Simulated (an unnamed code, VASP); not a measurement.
Ti4Co3 in VASP and in the unnamed code

```xyz
7
Lattice="2.9385 0.0000 0.0000 0.0000 2.9385 0.0000 0.0000 0.0000 23.8155" Properties=species:S:1:pos:R:3 pbc="T T T"
Ti    0.0000    0.0000    7.5244
Ti    0.0000    0.0000   10.4475
Ti    0.0000    0.0000   13.3680
Ti    0.0000    0.0000   16.2911
Co    1.4693    1.4693    8.9859
Co    1.4693    1.4693   11.9078
Co    1.4693    1.4693   14.8297
```

Alike in both runs: functional PBEsol; k mesh 12 × 12 × 1; occupations gaussian, width 0.1 eV; collinear spin.

The unnamed code relaxed the structure, and its values are those at the end. VASP's run is a single point on that final structure, the one shown.

|  | VASP | unnamed code |
| --- | --- | --- |
| version | VASP 6.6.1 | unnamed code |
| potentials or method | VASP PAW PBE potentials, release 64 (Ti_sv, Co) | scalar-relativistic, plane waves, PAW |
| plane-wave cutoff (eV) | 520 | 420 |
| valence electrons in the cell | 75 | 99 |

|  | VASP | unnamed code | unnamed code less VASP |
| --- | --- | --- | --- |
| gap on the k mesh at the Fermi level (eV) | none | none | - |
| rms of the force components (eV/Å) | 0.212 | 0.005 | -0.2064 |
| net moment per atom (μB) | 0.14 | 0.61 | +0.473 |
| size of the moment on the site where the two differ most (μB) | 0.15 | 0.66 | +0.514 |

The net moments are unlike, so the other rows may belong to different states. VASP's potentials were made for PBE, not for PBEsol. Site moments also hang on the region over which each program counts them. A gap of «none» marks a metal or a gap that the smearing closes. VASP's potentials hold 75 valence electrons a cell and the unnamed code's 99, so a difference there can come from the potentials and not from the codes.

Run times:

- unnamed code: 186 s of wall time on 1 thread of an Intel Xeon at 2.7 GHz, started by `dft run input.yaml --threads 1 --pin off --max-ram 2560MiB --backend cpu --events-out ev --progress --plain --runs-dir out`.

Each time is that of a single run on a host shared with other jobs, which can slow it. The unnamed code's time covers its whole relaxation, of 2 steps. The unnamed code was a development build. These times show the scale of the cost.
